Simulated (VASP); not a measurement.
# ZrNb2N4 in VASP: further runs

Runs on ZrNb2N4. Level: PBE. Tasks: single point, relaxation of cell and atoms.

All numbers are computed with VASP 6.6.1; they aren't measurements. Logs are shortened: lines on timing, memory, paths and dates and some standing lists are left out, and cuts for length are marked.

### 1 The cell of the first run

The structure is tetragonal, space group I4/mmm (No. 139). Conventional cell: a = 4.220 Å, b = 4.220 Å, c = 10.697 Å, α = 90.00°, β = 90.00°, γ = 90.00°. Zr (site symmetry 4/mmm) has 6 N at 2.11 to 2.23 Å within 2.8 Å. Nb (site symmetry 4mm) has 1 N at 1.75 Å within 2.3 Å. N (site symmetry mmm) has 2 Zr at 2.11 Å and 4 Nb at 2.51 Å within 2.8 Å. Within 2.3 Å of N (site symmetry 4mm) lie 1 Nb at 1.75 Å and 1 Zr at 2.23 Å.

The cell was built from a structure type or drawn by symmetry, and may not be a known phase.

### 2 Single point, PBE

INCAR

```
ALGO = Normal ; EDIFF = 1E-6
ENCUT = 600 ; GGA = PE
GGA_COMPAT = F ; ISIF = 2
ISMEAR = 0 ; LASPH = T
LCHARG = F ; LREAL = F
LWAVE = F ; NBANDS = 38
NELM = 120 ; PREC = Accurate
SIGMA = 0.15
```

KPOINTS

```
k-points
0
Gamma
  5 5 5
```

POSCAR

```
ZrNb2N4
1.0
   -2.1099137504      2.1099137504      5.3487254569
    2.1099137504     -2.1099137504      5.3487254569
    2.1099137504      2.1099137504     -5.3487254569
Zr Nb N
1 2 4
Direct
    0.0000000000      0.0000000000      0.0000000000
    0.3722899137      0.3722899137      0.0000000000
    0.6277100863      0.6277100863      0.0000000000
    0.5000000000      0.0000000000      0.5000000000
    0.0000000000      0.5000000000      0.5000000000
    0.2083725190      0.2083725190      0.0000000000
    0.7916274810      0.7916274810      0.0000000000
```

Potentials or basis: VASP PAW PBE potentials, release 64 (Zr_sv, Nb_sv, N).

Command:

```sh
> cat potpaw_PBE.64/Zr_sv/POTCAR potpaw_PBE.64/Nb_sv/POTCAR potpaw_PBE.64/N/POTCAR > POTCAR
> mpirun -np 1 vasp_std > vasp.out
```

OUTCAR:

```text
EDIFF = 1E-6
   ENCUT = 600
   GGA = PE
   ISIF = 2
   ISMEAR = 0
   LASPH = T
   LREAL = F
   NELM = 120
   PREC = Accurate

 ion  position               nearest neighbor table
   1  0.000  0.000  0.000-   4 2.11   5 2.11   5 2.11   4 2.11   6 2.23   7 2.23   2 3.28   3 3.28
                             3 3.28   2 3.28   3 3.28   2 3.28   3 3.28   2 3.28
   2  0.372  0.372  0.000-   6 1.75   3 2.73   1 3.28   1 3.28   1 3.28   1 3.28
   3  0.628  0.628  0.000-   7 1.75   2 2.73   1 3.28   1 3.28   1 3.28   1 3.28
   4  0.500  0.000  0.500-   1 2.11   1 2.11
   5  0.000  0.500  0.500-   1 2.11   1 2.11
   6  0.208  0.208  0.000-   2 1.75   1 2.23
   7  0.792  0.792  0.000-   3 1.75   1 2.23

  LATTYP: Found a body centered tetragonal cell.
 ALAT       =     4.2198275008
 C/A-ratio  =     2.5350445988

  Lattice vectors:

 A1 = (  -2.1099137504,   2.1099137504,   5.3487254569)
 A2 = (   2.1099137504,  -2.1099137504,   5.3487254569)
 A3 = (   2.1099137504,   2.1099137504,  -5.3487254569)

Analysis of symmetry for initial positions (statically):
=====================================================================
 Subroutine PRICEL returns:
 Original cell was already a primitive cell.

 Routine SETGRP: Setting up the symmetry group for a
 body centered tetragonal supercell.

 Subroutine GETGRP returns: Found 16 space group operations
 (whereof 16 operations were pure point group operations)
 out of a pool of 16 trial point group operations.

The static configuration has the point symmetry D_4h.

Analysis of symmetry for dynamics (positions and initial velocities):
=====================================================================
 Subroutine PRICEL returns:
 Original cell was already a primitive cell.

 Routine SETGRP: Setting up the symmetry group for a
 body centered tetragonal supercell.

 Subroutine GETGRP returns: Found 16 space group operations
 (whereof 16 operations were pure point group operations)
 out of a pool of 16 trial point group operations.

The dynamic configuration has the point symmetry D_4h.

 Subroutine INISYM returns: Found 16 space group operations
 (whereof 16 operations are pure point group operations),
 and found     1 'primitive' translations

----------------------------------------------------------------------------------------

                                     Primitive cell

  volume of cell :      95.2445

  direct lattice vectors                    reciprocal lattice vectors
    -2.109913750  2.109913750  5.348725457     0.000000000  0.236976511  0.093480214
     2.109913750 -2.109913750  5.348725457     0.236976511  0.000000000  0.093480214
     2.109913750  2.109913750 -5.348725457     0.236976511  0.236976511  0.000000000

  length of vectors
     6.124731511  6.124731511  6.124731511     0.254747752  0.254747752  0.335135396

  position of ions in fractional coordinates (direct lattice)
     0.000000000  0.000000000  0.000000000
     0.372289914  0.372289914  0.000000000
     0.627710086  0.627710086  0.000000000
     0.500000000  0.000000000  0.500000000
     0.000000000  0.500000000  0.500000000
     0.208372519  0.208372519  0.000000000
     0.791627481  0.791627481  0.000000000

  ion indices of the primitive-cell ions
   primitive index   ion index
                 1           1
                 2           2
                 3           3
                 4           4
                 5           5
                 6           6
                 7           7

----------------------------------------------------------------------------------------

 KPOINTS: k-points

Automatic generation of k-mesh.
 Grid dimensions read from file:
 generate k-points for:    5    5    5

 Generating k-lattice:

  Cartesian coordinates                     Fractional coordinates (reciprocal lattice)
     0.000000000  0.047395302  0.018696043     0.200000000  0.000000000  0.000000000
     0.047395302  0.000000000  0.018696043     0.000000000  0.200000000  0.000000000
     0.047395302  0.047395302  0.000000000     0.000000000  0.000000000  0.200000000

  Length of vectors
     0.050949550  0.050949550  0.067027079

  Shift w.r.t. Gamma in fractional coordinates (k-lattice)
     0.000000000  0.000000000  0.000000000

 Subroutine IBZKPT returns following result:
 ===========================================

 Found     18 irreducible k-points:

 Following reciprocal coordinates:
            Coordinates               Weight
  0.000000  0.000000  0.000000      1.000000
  0.200000  0.000000  0.000000      8.000000
  0.400000 -0.000000  0.000000      8.000000
  0.200000  0.200000  0.000000      8.000000
  0.400000  0.200000  0.000000     16.000000
 -0.400000  0.200000  0.000000     16.000000
[... 10 lines left out ...]
 -0.400000  0.400000  0.400000      4.000000
 -0.400000 -0.400000  0.400000      2.000000
   k-points           NKPTS =     18   k-points in BZ     NKDIM =     18   number of bands    NBANDS=     38
[... 39 lines left out ...]
   IVDW    =     0    specifies the selected vdW correction
   LEPSILON=     F    determine dielectric tensor
   LRPA    =     F    only Hartree local field effects (RPA)
 non-spin polarized calculation
 Gauss-broadening in eV      SIGMA  =   0.15
  energy-cutoff  :      600.00
  volume of cell :       95.24
 maximum number of plane-waves:      3202
 NGX is ok and might be reduce to    50
   NGX = 25   NGY = 25   NGZ = 25

 number of electron      58.0000001 magnetization

 Free energy of the ion-electron system (eV)
  ---------------------------------------------------
  ext. energy  EPLUGINS =         0.00000000
  ---------------------------------------------------
  free energy    TOTEN  =       -64.20329344 eV

  energy without entropy =      -64.13342161  energy(sigma->0) =      -64.16835753

 E-fermi :   8.4718     XC(G=0): -11.3101

 val. band max:        8.4703570359   @ k =   0.2000   0.2000   0.2000
 cond. band min:       8.4995520106   @ k =   0.4000   0.4000   0.0000
 fundamental gap:      0.0291949746
 Fermi energy:         8.4717691317

 k-point     1 :       0.0000    0.0000    0.0000
  band No.  band energies     occupation
      1     -47.7201      2.00000
      2     -47.6305      2.00000
      3     -40.0762      2.00000
      4     -24.5418      2.00000
      5     -23.8635      2.00000
      6     -23.7126      2.00000
[... 30 lines left out ...]
     37      11.4865      0.00000
     38      11.6660      0.00000

 k-point     2 :       0.2000    0.0000    0.0000
  band No.  band energies     occupation
      1     -47.7193      2.00000
      2     -47.6308      2.00000
      3     -40.0755      2.00000
      4     -24.5363      2.00000
      5     -23.8696      2.00000
      6     -23.7219      2.00000
[... 30 lines left out ...]
     37      11.2324      0.00000
     38      12.1349      0.00000

 k-point     3 :       0.4000   -0.0000    0.0000
  band No.  band energies     occupation
      1     -47.7180      2.00000
      2     -47.6314      2.00000
      3     -40.0744      2.00000
      4     -24.5271      2.00000
      5     -23.8801      2.00000
      6     -23.7353      2.00000
[... 30 lines left out ...]
     37      11.7611      0.00000
     38      12.3207      0.00000

 k-point     4 :       0.2000    0.2000    0.0000
  band No.  band energies     occupation
      1     -47.7184      2.00000
      2     -47.6314      2.00000
      3     -40.0747      2.00000
      4     -24.5281      2.00000
      5     -23.8774      2.00000
      6     -23.7279      2.00000
[... 30 lines left out ...]
     37      11.6164      0.00000
     38      11.8361      0.00000
[... 457 lines left out ...]
      4     -24.5308      2.00000
      5     -23.8753      2.00000
      6     -23.7188      2.00000
[... 30 lines left out ...]
     37      11.2213      0.00000
     38      11.6706      0.00000

 k-point    17 :      -0.4000    0.4000    0.4000
  band No.  band energies     occupation
      1     -47.7170      2.00000
      2     -47.6331      2.00000
      3     -40.0755      2.00000
      4     -24.5118      2.00000
      5     -23.8958      2.00000
      6     -23.7336      2.00000
[... 30 lines left out ...]
     37      11.7895      0.00000
     38      11.8277      0.00000

 k-point    18 :      -0.4000   -0.4000    0.4000
  band No.  band energies     occupation
      1     -47.7173      2.00000
      2     -47.6333      2.00000
      3     -40.0762      2.00000
      4     -24.5119      2.00000
      5     -23.8957      2.00000
      6     -23.7273      2.00000
[... 30 lines left out ...]
     37      11.4713      0.00000
     38      11.4714      0.00000

------------------------ aborting loop because EDIFF is reached ----------------------------------------

  FORCE on cell =-STRESS in cart. coord.  units (eV):
  Direction    XX          YY          ZZ          XY          YZ          ZX
  --------------------------------------------------------------------------------------
  -------------------------------------------------------------------------------------
  Total       -0.2619814     -0.2619814     -0.0973371      0.0000000      0.0000000      0.0000000
  in kB       -4.4069820     -4.4069820     -1.6373791      0.0000000      0.0000000      0.0000000
  external PRESSURE =      -3.4837810 kB  Pullay stress =       0.0000000 kB

 VOLUME and BASIS-vectors are now :
 -----------------------------------------------------------------------------
  energy-cutoff  :      600.00
  volume of cell :       95.24
      direct lattice vectors                 reciprocal lattice vectors
    -2.109913750  2.109913750  5.348725457     0.000000000  0.236976511  0.093480214
     2.109913750 -2.109913750  5.348725457     0.236976511  0.000000000  0.093480214
     2.109913750  2.109913750 -5.348725457     0.236976511  0.236976511  0.000000000

 POSITION                                       TOTAL-FORCE (eV/Angst)
 -----------------------------------------------------------------------------------
      0.00000      0.00000      0.00000        -0.000000     -0.000000      0.000000
      0.00000      0.00000      3.98255         0.000000      0.000000      0.049841
      0.00000      0.00000      6.71490         0.000000      0.000000     -0.049841
      0.00000      2.10991      0.00000        -0.000000     -0.000000      0.000000
      2.10991      0.00000      0.00000        -0.000000     -0.000000      0.000000
      0.00000      0.00000      2.22905        -0.000000     -0.000000     -0.021248
      0.00000      0.00000      8.46840        -0.000000     -0.000000      0.021248
 -----------------------------------------------------------------------------------
    total drift:                               -0.000000     -0.000000      0.000000

  FREE ENERGIE OF THE ION-ELECTRON SYSTEM (eV)
  ---------------------------------------------------
  free  energy   TOTEN  =       -64.2032934422 eV

  energy  without entropy=      -64.1334216134  energy(sigma->0) =      -64.16835753
```

Run time: 4.5 min. Hardware: 1 thread of Intel Xeon Platinum 8375C at 2.90GHz (Ice Lake), shared host; peak memory 0.37 GiB.

What came out:

```yaml
Free_energy: -64.2033 eV
Pressure: -0.3 GPa
Largest_force: 0.050 eV/Å
Band_gap_on_the_k_mesh: zero (bands 29 and 30 overlap by 0.27 eV)
```

Forces on the atoms (eV/Å):
```
Zr   0.000  0.000  0.000
Nb   0.000  0.000  0.050
Nb   0.000  0.000 -0.050
N    0.000  0.000  0.000
N    0.000  0.000  0.000
N    0.000  0.000 -0.021
N    0.000  0.000  0.021
```

Levels at points of the mesh, in eV from the Fermi level:
```tsv
k point	band 25	band 26	band 27	band 28	band 29	band 30	band 31	band 32	band 33	band 34
(0.00, 0.00, 0.00)	-1.78	-1.78	-1.73	-1.33	-1.33	0.35	0.46	0.61	0.61	0.61
```

### 3 Relaxation of cell and atoms, PBE

This run uses another cell than the first one, of 11.63 Å³/atom.

INCAR

```
SYSTEM = ZrNb2N4
ALGO = Normal ; EDIFF = 1E-7
EDIFFG = -0.08 ; ENCUT = 600
GGA = PE ; GGA_COMPAT = .FALSE.
IBRION = 2 ; ISIF = 3
ISMEAR = 0 ; LASPH = .TRUE.
LCHARG = .FALSE. ; LREAL = .FALSE.
LWAVE = .FALSE. ; NELM = 120
NELMIN = 4 ; NSW = 36
PREC = Accurate ; SIGMA = 0.15
```

KPOINTS

```
k-points
0
G
  4 4 4
  0 0 0
```

POSCAR

```
ZrNb2N4
1.0
   -1.8711041200      1.8711041200      5.8129568400
    1.8711041200     -1.8711041200      5.8129568400
    1.8711041200      1.8711041200     -5.8129568400
Zr Nb N
1 2 4
Direct
    0.0000000000      0.0000000000      0.0000000000
    0.6490486900      0.6490486900      0.0000000000
    0.3509513100      0.3509513100      0.0000000000
    0.7500000000      0.2500000000      0.5000000000
    0.2500000000      0.7500000000      0.5000000000
    0.5000000000      0.0000000000      0.5000000000
    0.0000000000      0.5000000000      0.5000000000
```

Potentials or basis: VASP PAW PBE potentials, release 64 (Zr_sv, Nb_sv, N).

Command:

```sh
> cat potpaw_PBE.64/Zr_sv/POTCAR potpaw_PBE.64/Nb_sv/POTCAR potpaw_PBE.64/N/POTCAR > POTCAR
> mpirun -np 1 vasp_std > vasp.out
```

Run time: 27 min. Hardware: 1 thread of Intel Xeon Platinum 8375C at 2.90GHz (Ice Lake), shared host; peak memory 0.46 GiB.

Results (log left out):

```yaml
Free_energy: -64.5007 eV
Relaxed_volume: 11.81 Å³/atom
Relaxed_cell: a = 5.836 Å, b = 5.836 Å, c = 5.836 Å, α = 139.61°, β = 139.61°, γ = 58.45°
Space_group_after_relaxing_to_0.1_Å: I4/mmm (No. 139)
Energy_gained_by_relaxing: 369.2 meV/atom
Ionic_steps: 9
Pressure_after_relaxing: 0.5 GPa
Largest_force_after_relaxing: 0.038 eV/Å
Band_gap_on_the_k_mesh: zero (bands 29 and 30 overlap by 0.55 eV)
```

Forces on the atoms (eV/Å):
```
Zr   0.000  0.000  0.000
Nb   0.000  0.000 -0.038
Nb   0.000  0.000  0.038
N    0.000  0.000  0.000
N    0.000  0.000  0.000
N    0.000  0.000  0.000
N    0.000  0.000  0.000
```

Stress tensor (GPa, compression positive):
```
0.32 0.00 0.00
0.00 0.32 0.00
0.00 0.00 0.83
```

The path:
| step | energy change (eV) | largest force (eV/Å) | pressure (GPa) | volume (Å³) |
| --- | --- | --- | --- | --- |
| 1 | 0.0000 | 2.4437 | 20.21 | 81.41 |
| 2 | -0.8098 | 1.2841 | -29.04 | 98.56 |
| 3 | -1.8770 | 1.3550 | -13.01 | 91.02 |
| 4 | -1.8785 | 1.3824 | -11.75 | 90.57 |
| 5 | -2.5639 | 0.4162 | -0.03 | 82.65 |
| 6 | -2.5676 | 0.3424 | 1.18 | 82.03 |
| 7 | -2.5784 | 0.2157 | -0.42 | 82.66 |
| 8 | -2.5791 | 0.1721 | -0.92 | 82.86 |
| 9 | -2.5841 | 0.0379 | 0.49 | 82.68 |

Final structure:
```
Zr Nb N
1.0
    -2.01462    2.01462    5.09304
     2.01462   -2.01462    5.09304
     2.01462    2.01462   -5.09304
Zr Nb N
1 2 4
Direct
  0.00000 0.00000 0.00000
  0.66610 0.66610 0.00000
  0.33390 0.33390 0.00000
  0.75000 0.25000 0.50000
  0.25000 0.75000 0.50000
  0.50000 0.00000 0.50000
  0.00000 0.50000 0.50000
```

Levels at points of the mesh, in eV from the Fermi level:
```
           k point  band 25  band 26  band 27  band 28  band 29  band 30  band 31  band 32  band 33  band 34
(0.00, 0.00, 0.00)    -1.99    -1.70    -1.12    -0.74    -0.24    -0.24     0.66     0.66     0.96     1.36
(0.50, 0.00, 0.00)    -3.16    -1.92    -1.81    -0.87     0.14     0.25     0.28     1.16     1.31     2.66
(0.50, 0.50, 0.00)    -4.06    -2.51    -1.24    -0.54    -0.37    -0.36     0.80     1.01     2.02     2.11
(0.50, 0.50, 0.50)    -2.89    -1.23    -0.22    -0.22    -0.19     0.35     1.08     1.18     1.18     1.26
```

Caveat: the k points lie up to 0.42 Å⁻¹ apart in the final cell, too coarse for converged energies and pressures of a metal; the relaxation stopped at a loose force limit of 0.08 eV/Å, so its end isn't a converged minimum.

### 4 Relaxation of cell and atoms, PBE

This run uses another cell than the first one, of 11.12 Å³/atom.

INCAR

```
SYSTEM = ZrNb2N4
PREC = Accurate
ENCUT = 600
EDIFF = 1E-7
ISMEAR = 0
SIGMA = 0.15
LREAL = .False.
LASPH = .True.
NELM = 120
ALGO = Normal
ISIF = 3
LWAVE = .False.
LCHARG = .False.
GGA = PE
IBRION = 2
NSW = 36
EDIFFG = -0.08
GGA_COMPAT = .False.
NELMIN = 4
```

KPOINTS

```
regular mesh
0
Gamma
  4 4 4
  0 0 0
```

POSCAR

```
ZrNb2N4
1.0
    0.0000000000      2.5258116000      6.1499240900
    2.5052650800      0.0000000000      6.1499240900
    2.5052650800      2.5258116000      0.0000000000
Zr Nb N
1 2 4
Direct
    0.0000000000      0.0000000000      0.0000000000
    0.3619999900      0.3619999900      0.6380000100
    0.6380000100      0.6380000100      0.3619999900
    0.0000000000      0.0000000000      0.5000000000
    0.5000000000      0.5000000000      0.0000000000
    0.1820000000      0.1820000000      0.8180000000
    0.8180000000      0.8180000000      0.1820000000
```

Command:

```sh
> cat potpaw_PBE.64/Zr_sv/POTCAR potpaw_PBE.64/Nb_sv/POTCAR potpaw_PBE.64/N/POTCAR > POTCAR
> mpirun -np 1 vasp_std > vasp.out
```

It took 47 min on 1 thread of Intel Xeon Platinum 8375C at 2.90GHz (Ice Lake), shared host; peak memory 0.32 GiB.

It converged, with:

* Free energy: -64.1025 eV
* Relaxed volume: 13.56 Å³/atom
* Relaxed cell: a = 6.137 Å, b = 6.135 Å, c = 4.206 Å, α = 69.97°, β = 69.94°, γ = 40.08°
* Space group after relaxing (to 0.1 Å): I4/mmm (No. 139)
* Pressure after relaxing: -0.2 GPa
* Largest force after relaxing: 0.061 eV/Å
* Band gap on the k mesh: zero (bands 29 and 30 overlap by 0.36 eV)

Forces on the atoms (eV/Å):
```
Zr   0.000  0.000  0.000
Nb   0.000  0.000  0.008
Nb   0.000  0.000 -0.008
N    0.000  0.000  0.000
N    0.000  0.000  0.000
N    0.000  0.000 -0.061
N    0.000  0.000  0.061
```

Stress tensor (GPa, compression positive):
```
-0.13  0.00  0.00
 0.00 -0.15  0.00
 0.00  0.00 -0.43
```

Final structure:
```xyz
7
Lattice="0.0000 2.9750 5.3671 2.9727 0.0000 5.3671 2.9727 2.9750 0.0000" Properties=species:S:1:pos:R:3 pbc="T T T"
Zr    0.0000    0.0000    0.0000
Nb    2.9727    2.9750    3.9906
Nb    2.9727    2.9750    6.7437
N     1.4864    1.4875    0.0000
N     1.4864    1.4875    5.3671
N     2.9727    2.9750    2.2363
N     2.9727    2.9750    8.4979
```

Levels at points of the mesh, in eV from the Fermi level:
```
           k point  band 27  band 28  band 29  band 30  band 31  band 32
(0.00, 0.00, 0.00)    -1.78    -1.39    -1.39     0.30     0.42     0.51
(0.50, 0.00, 0.00)    -2.82    -2.15    -0.10     0.54     0.76     1.01
(0.50, 0.50, 0.00)    -1.55    -1.40    -1.40    -0.26    -0.17     0.64
(0.50, 0.00, 0.50)    -2.36    -1.18     0.10     0.58     0.84     0.88
(0.00, 0.50, 0.50)    -2.37    -1.17     0.10     0.58     0.84     0.88
```

Caveat: the k points lie up to 0.40 Å⁻¹ apart in the final cell; the volume moved by over 15 % at a fixed basis, so the end points are rough; the relaxation stopped at a loose force limit of 0.08 eV/Å, so its end isn't a converged minimum.

### 5 Summary

| task | cell | k mesh | gap on the mesh (eV) | pressure (GPa) | relaxed volume (Å³/atom) | largest force (eV/Å) |
| --- | --- | --- | --- | --- | --- | --- |
| single point | a = 6.125 Å, angles 139.7, 139.7, 58.3°, 7 atoms, atomic positions A | 5 × 5 × 5 | none | -0.3 | - | 0.05 |
| relaxation of cell and atoms | relaxed from a = 6.387 Å, angles 145.9, 145.9, 49.0°, 7 atoms, atomic positions B | 4 × 4 × 4 | none | 0.5 | 11.81 | 0.04 |
| relaxation of cell and atoms | relaxed from a = 6.648, b = 6.641, c = 3.558 Å, angles 74.6, 74.4, 31.1°, 7 atoms, atomic positions C | 4 × 4 × 4 | none | -0.2 | 13.56 | 0.06 |

Alike in all rows: level PBE; potentials or basis VASP PAW PBE potentials, release 64 (Zr_sv, Nb_sv, N); no spin polarisation; cutoff (eV) 600; smearing gaussian 0.15 eV.

Caveats: some runs use coarse meshes; the relaxation stopped at a loose force limit of 0.08 eV/Å, so its end isn't a converged minimum (at least some runs); the volume moved by over 15 % at a fixed basis, so the end points are rough (at least some runs).

Total energies depend on the potentials used, so only differences within one code and one set of settings carry meaning.
